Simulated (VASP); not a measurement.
# MgS (Fm-3m) in VASP: a series of runs

The runs below take MgS through single point, relaxation of cell and atoms, with LDA.

All numbers are computed with VASP 6.6.1; they aren't measurements. Logs are shortened: lines on timing, memory, paths and dates and some standing lists are left out, and cuts for length are marked.

## Step 1: The cell of the first run

The structure is cubic, space group Fm-3m (No. 225). Conventional cell: a = 5.128 Å, b = 5.128 Å, c = 5.128 Å, α = 90.00°, β = 90.00°, γ = 90.00°. Mg (site symmetry m-3m) has 6 S at 2.56 Å within 3.4 Å. S (site symmetry m-3m) has 6 Mg at 2.56 Å within 3.4 Å.

## Step 2: Single point, LDA

The input, INCAR:

```
SYSTEM = MgS
  ALGO = Normal
  EDIFF = 1E-6
  ENCUT = 600
  GGA_COMPAT = .False.
  ISIF = 2
  ISMEAR = -1
  LASPH = .True.
  LCHARG = .False.
  LREAL = .False.
  LWAVE = .False.
  NBANDS = 11
  NELM = 120
  PREC = Accurate
  SIGMA = 0.1
```

The input, KPOINTS:

```
k-points
0
Gamma
  14 14 14
  0 0 0
```

The input, POSCAR:

```
MgS
1.0
    0.0000000000      2.5641821436      2.5641821436
    2.5641821436      0.0000000000      2.5641821436
    2.5641821436      2.5641821436      0.0000000000
Mg S
1 1
Direct
    0.0000000000      0.0000000000      0.0000000000
    0.5000000000      0.5000000000      0.5000000000
```

Potentials or basis: VASP PAW LDA potentials, release 64 (Mg, S).

Started as:

```bash
$ cat potpaw_LDA.64/Mg/POTCAR potpaw_LDA.64/S/POTCAR > POTCAR
$ mpirun -np 1 vasp_std > vasp.out
```

OUTCAR:

```text
SYSTEM = MgS
   EDIFF = 1E-6
   ENCUT = 600
   ISIF = 2
   ISMEAR = -1
   LASPH = .True.
   LREAL = .False.
   NELM = 120
   PREC = Accurate

 ion  position               nearest neighbor table
   1  0.000  0.000  0.000-   2 2.56   2 2.56   2 2.56   2 2.56   2 2.56   2 2.56
   2  0.500  0.500  0.500-   1 2.56   1 2.56   1 2.56   1 2.56   1 2.56   1 2.56

  LATTYP: Found a face centered cubic cell.
 ALAT       =     5.1283642872

  Lattice vectors:

 A1 = (   0.0000000000,   2.5641821436,   2.5641821436)
 A2 = (   2.5641821436,   0.0000000000,   2.5641821436)
 A3 = (   2.5641821436,   2.5641821436,   0.0000000000)

Analysis of symmetry for initial positions (statically):
=====================================================================
 Subroutine PRICEL returns:
 Original cell was already a primitive cell.

 Routine SETGRP: Setting up the symmetry group for a
 face centered cubic supercell.

 Subroutine GETGRP returns: Found 48 space group operations
 (whereof 48 operations were pure point group operations)
 out of a pool of 48 trial point group operations.

The static configuration has the point symmetry O_h .

Analysis of symmetry for dynamics (positions and initial velocities):
=====================================================================
 Subroutine PRICEL returns:
 Original cell was already a primitive cell.

 Routine SETGRP: Setting up the symmetry group for a
 face centered cubic supercell.

 Subroutine GETGRP returns: Found 48 space group operations
 (whereof 48 operations were pure point group operations)
 out of a pool of 48 trial point group operations.

The dynamic configuration has the point symmetry O_h .

 Subroutine INISYM returns: Found 48 space group operations
 (whereof 48 operations are pure point group operations),
 and found     1 'primitive' translations

----------------------------------------------------------------------------------------

                                     Primitive cell

  volume of cell :      33.7191

  direct lattice vectors                    reciprocal lattice vectors
     0.000000000  2.564182144  2.564182144    -0.194993948  0.194993948  0.194993948
     2.564182144  0.000000000  2.564182144     0.194993948 -0.194993948  0.194993948
     2.564182144  2.564182144  0.000000000     0.194993948  0.194993948 -0.194993948

  length of vectors
     3.626301164  3.626301164  3.626301164     0.337739425  0.337739425  0.337739425

  position of ions in fractional coordinates (direct lattice)
     0.000000000  0.000000000  0.000000000
     0.500000000  0.500000000  0.500000000

  ion indices of the primitive-cell ions
   primitive index   ion index
                 1           1
                 2           2

----------------------------------------------------------------------------------------

 KPOINTS: k-points

Automatic generation of k-mesh.
 Grid dimensions read from file:
 generate k-points for:   14   14   14

 Generating k-lattice:

  Cartesian coordinates                     Fractional coordinates (reciprocal lattice)
    -0.013928139  0.013928139  0.013928139     0.071428571  0.000000000  0.000000000
     0.013928139 -0.013928139  0.013928139     0.000000000  0.071428571  0.000000000
     0.013928139  0.013928139 -0.013928139     0.000000000  0.000000000  0.071428571

  Length of vectors
     0.024124245  0.024124245  0.024124245

  Shift w.r.t. Gamma in fractional coordinates (k-lattice)
     0.000000000  0.000000000  0.000000000

 Subroutine IBZKPT returns following result:
 ===========================================

 Found    104 irreducible k-points:

 Following reciprocal coordinates:
            Coordinates               Weight
  0.000000  0.000000  0.000000      1.000000
  0.071429  0.000000  0.000000      8.000000
  0.142857  0.000000  0.000000      8.000000
  0.214286  0.000000  0.000000      8.000000
  0.285714  0.000000  0.000000      8.000000
  0.357143  0.000000  0.000000      8.000000
[... 16 lines left out ...]
  0.214286  0.142857  0.000000     24.000000
  0.285714  0.142857  0.000000     24.000000
 [... further k-points ...]
   k-points           NKPTS =    104   k-points in BZ     NKDIM =    104   number of bands    NBANDS=     11
   number of dos      NEDOS =    301   number of ions     NIONS =      2
   total plane-waves  NPLWV =  27000
   dimension x,y,z NGX =    30 NGY =   30 NGZ =   30
   dimension x,y,z NGXF=    60 NGYF=   60 NGZF=   60
   ions per type =               1   1
   NGX,Y,Z   is equivalent  to a cutoff of  13.75, 13.75, 13.75 a.u.
   NGXF,Y,Z  is equivalent  to a cutoff of  27.51, 27.51, 27.51 a.u.
 SYSTEM =  MgS
   PREC   = accura    normal or accurate (medium, high low for compatibility)
   ISTART =      0    job   : 0-new  1-cont  2-samecut
   ICHARG =      2    charge: 1-file 2-atom 10-const
   ISPIN  =      1    spin polarized calculation?
   LNONCOLLINEAR =      F non collinear calculations
   LSORBIT =      F    spin-orbit coupling
   LASPH  =      T    aspherical Exc in radial PAW
   ENCUT  =  600.0 eV  44.10 Ry    6.64 a.u.   7.24  7.24  7.24*2*pi/ulx,y,z
   NELM   =    120;   NELMIN=  2; NELMDL= -5     # of ELM steps
   EDIFF  = 0.1E-05   stopping-criterion for ELM
   LREAL  =      F    real-space projection
   EDIFFG = 0.1E-04   stopping-criterion for IOM
   NSW    =      0    number of steps for IOM
   IBRION =     -1    ionic relax: 0-MD 1-quasi-New 2-CG
   NFREE  =      0    steps in history (QN), initial steepest desc. (CG)
   ISIF   =      2    stress and relaxation
   ISYM   =      2    0-nonsym 1-usesym 2-fastsym
   POTIM  = 0.5000    time-step for ionic-motion
   TEBEG  =    0.0;   TEEND  =   0.0 temperature during run
   PSTRESS=    0.0 pullay stress
   NELECT =       8.0000    total number of electrons
   NUPDOWN=      -1.0000    fix difference up-down
   EMIN   =  10.00;   EMAX   =-10.00  energy-range for DOS
   EFERMI =   0.00;   METHOD = LEGACY
   ISMEAR =    -1;   SIGMA  =   0.10  broadening in eV -4-tet -1-fermi 0-gaus
   EFERMI_NEDOS =   21; number of points for ismear=-14 and -15
   IALGO  =     38    algorithm
   IMIX   =      4    mixing-type and parameters
     AMIX     =   0.40;   BMIX     =  1.00
     AMIX_MAG =   1.60;   BMIX_MAG =  1.00
  volume/ion in A,a.u.               =      16.86       113.77
  Fermi-wavevector in a.u.,A,eV,Ry     =   1.013474  1.915188 13.974947  1.027130
  Thomas-Fermi vector in A             =   2.146645
   LORBIT       =      0    0 simple, 1 ext, 2 COOP (PROOUT), +10 PAW based schemes
   GGA     = CA    functional components
   LHFCALC =     F    Hartree Fock is set to
   AEXX    =    0.0000 exact exchange contribution
   IVDW    =     0    specifies the selected vdW correction
   LEPSILON=     F    determine dielectric tensor
   LRPA    =     F    only Hartree local field effects (RPA)
 non-spin polarized calculation
  energy-cutoff  :      600.00
  volume of cell :       33.72
 maximum number of plane-waves:      1158
 NGX is ok and might be reduce to    30

 number of electron       8.0000001 magnetization

 Free energy of the ion-electron system (eV)
  ---------------------------------------------------
  ext. energy  EPLUGINS =         0.00000000
  ---------------------------------------------------
  free energy    TOTEN  =        -9.59279215 eV

  energy without entropy =       -9.59279207  energy(sigma->0) =       -9.59279211

 E-fermi :   5.4172     XC(G=0): -10.1681

 val. band max:        3.9812607712   @ k =   0.0000   0.0000   0.0000
 cond. band min:       6.6316212476   @ k =   0.5000   0.5000   0.0000
 fundamental gap:      2.6503604764
 Fermi energy:         5.4171985184

 k-point     1 :       0.0000    0.0000    0.0000
  band No.  band energies     occupation
      1      -8.9156      2.00000
      2       3.9813      2.00000
      3       3.9813      2.00000
      4       3.9813      2.00000
      5       7.8244      0.00000
      6      11.7873      0.00000
      7      11.7873      0.00000
      8      11.7873      0.00000
      9      14.2914      0.00000
     10      14.2914      0.00000
     11      16.4364      0.00000

 k-point     2 :       0.0714    0.0000    0.0000
  band No.  band energies     occupation
      1      -8.8613      2.00000
      2       3.5581      2.00000
      3       3.9425      2.00000
      4       3.9425      2.00000
      5       8.1650      0.00000
      6      11.6321      0.00000
      7      11.8981      0.00000
      8      11.8981      0.00000
      9      13.9846      0.00000
     10      13.9846      0.00000
     11      16.8200      0.00000

 k-point     3 :       0.1429    0.0000    0.0000
  band No.  band energies     occupation
      1      -8.7027      2.00000
      2       2.6179      2.00000
      3       3.8387      2.00000
      4       3.8387      2.00000
      5       8.7494      0.00000
      6      11.5079      0.00000
      7      12.0866      0.00000
      8      12.0866      0.00000
      9      13.5793      0.00000
     10      13.5793      0.00000
     11      16.6037      0.00000

 k-point     4 :       0.2143    0.0000    0.0000
  band No.  band energies     occupation
      1      -8.4541      2.00000
      2       1.5414      2.00000
      3       3.6996      2.00000
      4       3.6996      2.00000
      5       8.9648      0.00000
      6      11.9090      0.00000
      7      11.9090      0.00000
      8      11.9474      0.00000
      9      13.8379      0.00000
     10      13.8379      0.00000
     11      16.1190      0.00000
[... 239 lines left out ...]
 k-point    22 :       0.1429    0.1429    0.0000
  band No.  band energies     occupation
      1      -8.6331      2.00000
      2       2.6937      2.00000
      3       3.5329      2.00000
      4       3.5329      2.00000
      5       9.2136      0.00000
      6      10.5745      0.00000
      7      12.1413      0.00000
      8      12.7134      0.00000
      9      12.7134      0.00000
     10      14.6435      0.00000
     11      17.9337      0.00000

 k-point    23 :       0.2143    0.1429    0.0000
  band No.  band energies     occupation
      1      -8.4504      2.00000
      2       2.0036      2.00000
      3       3.3446      2.00000
      4       3.3788      2.00000
      5       9.5483      0.00000
      6      10.3222      0.00000
      7      11.5897      0.00000
      8      12.9840      0.00000
      9      13.3558      0.00000
     10      14.8315      0.00000
     11      17.8487      0.00000

 k-point    24 :       0.2857    0.1429    0.0000
  band No.  band energies     occupation
      1      -8.1905      2.00000
      2       1.1296      2.00000
      3       3.1824      2.00000
      4       3.1840      2.00000
      5       9.4578      0.00000
      6      10.6195      0.00000
      7      11.2482      0.00000
      8      12.7604      0.00000
      9      14.3022      0.00000
     10      15.5050      0.00000
     11      17.5056      0.00000

 [... further k-points ...]
[... 5 lines left out ...]
  --------------------------------------------------------------------------------------
  -------------------------------------------------------------------------------------
  Total       -0.1123083     -0.1123083     -0.1123083      0.0000000      0.0000000      0.0000000
  in kB       -5.3363706     -5.3363706     -5.3363706      0.0000000      0.0000000      0.0000000
  external PRESSURE =      -5.3363706 kB  Pullay stress =       0.0000000 kB

 VOLUME and BASIS-vectors are now :
 -----------------------------------------------------------------------------
  energy-cutoff  :      600.00
  volume of cell :       33.72
      direct lattice vectors                 reciprocal lattice vectors
     0.000000000  2.564182144  2.564182144    -0.194993948  0.194993948  0.194993948
     2.564182144  0.000000000  2.564182144     0.194993948 -0.194993948  0.194993948
     2.564182144  2.564182144  0.000000000     0.194993948  0.194993948 -0.194993948

 POSITION                                       TOTAL-FORCE (eV/Angst)
 -----------------------------------------------------------------------------------
      0.00000      0.00000      0.00000         0.000000     -0.000000      0.000000
      2.56418      2.56418      2.56418        -0.000000      0.000000     -0.000000
 -----------------------------------------------------------------------------------
    total drift:                               -0.000000     -0.000000      0.000000

  FREE ENERGIE OF THE ION-ELECTRON SYSTEM (eV)
  ---------------------------------------------------
  free  energy   TOTEN  =        -9.5927921483 eV

  energy  without entropy=       -9.5927920700  energy(sigma->0) =       -9.59279211
```

Wall time 46 s (1 thread of Intel Xeon (Emerald Rapids), shared host); peak memory 0.18 GiB.

Results:

| Quantity | Value |
| --- | --- |
| Free energy | -9.5928 eV |
| Pressure | -0.5 GPa |
| Band gap on the k mesh | 2.65 eV (least direct gap 3.84 eV) |

Levels at points of the mesh, in eV from the valence-band top:
| k point | band 1 | band 2 | band 3 | band 4 | band 5 | band 6 | band 7 | band 8 | band 9 |
| --- | --- | --- | --- | --- | --- | --- | --- | --- | --- |
| (0.00, 0.00, 0.00) | -12.90 | 0.00 | 0.00 | 0.00 | 3.84 | 7.81 | 7.81 | 7.81 | 10.31 |
| (0.50, 0.00, 0.00) | -11.45 | -5.14 | -0.65 | -0.65 | 4.44 | 6.79 | 6.79 | 10.31 | 12.19 |
| (0.50, 0.50, 0.00) | -11.03 | -4.49 | -1.81 | -1.81 | 2.65 | 4.11 | 12.22 | 12.88 | 13.54 |

A k mesh can miss the band edges.

[end of part 1 of 2]
